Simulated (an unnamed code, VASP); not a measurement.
# One calculation of RbBr, two programs

Contents of INCAR:

```
PREC = Accurate ; ENCUT = 520
EDIFF = 1E-8 ; ISMEAR = -1
SIGMA = 0.03 ; LREAL = False
LASPH = True ; NELM = 100
ALGO = Normal ; ISIF = 2
LWAVE = False ; LCHARG = False
GGA = PS ; LEFG = True
NBANDS = 15
```

Contents of KPOINTS:

```
regular mesh
0
Gamma
  7 7 7
```

POSCAR

```
RbBr
1.0
   -0.0342750000      3.4103625000      3.4103625000
    3.4103625000     -0.0342750000      3.4103625000
    3.4103625000      3.4103625000     -0.0342750000
Rb Br
1 1
Direct
    0.0000000000      0.0000000000      0.0000000000
    0.5000000000      0.5000000000      0.5000000000
```

Input for the unnamed code:

```yaml
crystal:
  lattice:
    - [-0.034275, 3.4103625, 3.4103625]
    - [3.4103625, -0.034275, 3.4103625]
    - [3.4103625, 3.4103625, -0.034275]
  atoms:
    - { symbol: Rb, position: [0.0, 0.0, 0.0] }
    - { symbol: Br, position: [0.5, 0.5, 0.5] }
kpoints:
  mp_grid: { grid: [7, 7, 7] }
scf:
  occupations: { method: fermi_dirac, width: 0.03 }
hamiltonian:
  xc: pbesol
  pseudopotentials: { kind: paw }
output:
  forces: true
  stress: true
  eigenvalues: true
  efg: { contact_densities: true }
```

Change from the starting cell: equal xy, yz and zx shear strains of -1 %, PAW files.

Alike in both runs: task electric field gradients; functional PBEsol; k mesh 7 × 7 × 7; occupations fermi-dirac, width 0.03 eV; no spin polarisation.

|  | VASP | unnamed code |
| --- | --- | --- |
| version | VASP 6.6.1 | unnamed code |
| potentials or method | VASP PAW PBE potentials, release 64 (Rb_sv, Br) | PAW with the unnamed code's default frozen-core files, scalar-relativistic |
| plane-wave cutoff (eV) | 520 | 420 |
| valence electrons in the cell | 16 | 16 |

VASP gave:

```
gap on the k mesh at the Fermi level (eV)            : 4.19
pressure (GPa)                                       : 0.0
size of Vzz on the site where it differs most (V/Å²) : 1.8
```

Which values does the unnamed code return?

gap on the k mesh at the Fermi level (eV): 4.20; pressure (GPa): -0.1; size of Vzz on the site where it differs most (V/Å²): 2.2.

VASP's potentials were made for PBE, not for PBEsol.

Time and hardware:

|  | unnamed code | VASP |
| --- | --- | --- |
| wall time | 3.8 s | not given |
| run on | 1 thread | 1 core |
| processor | Arm Neoverse V2 | Intel Xeon Platinum 8259CL (Skylake/Cascade Lake) |
| launch command | `dft run input.yaml --threads 1 --pin off --max-ram 3072MiB --backend cpu --events-out ev --progress --plain --runs-dir out` | `mpirun -np 1 vasp_std > vasp.out` |

Each run was timed once on a host shared with other jobs, which can slow it. A time includes anything else that the run computed. The unnamed code was a development build.
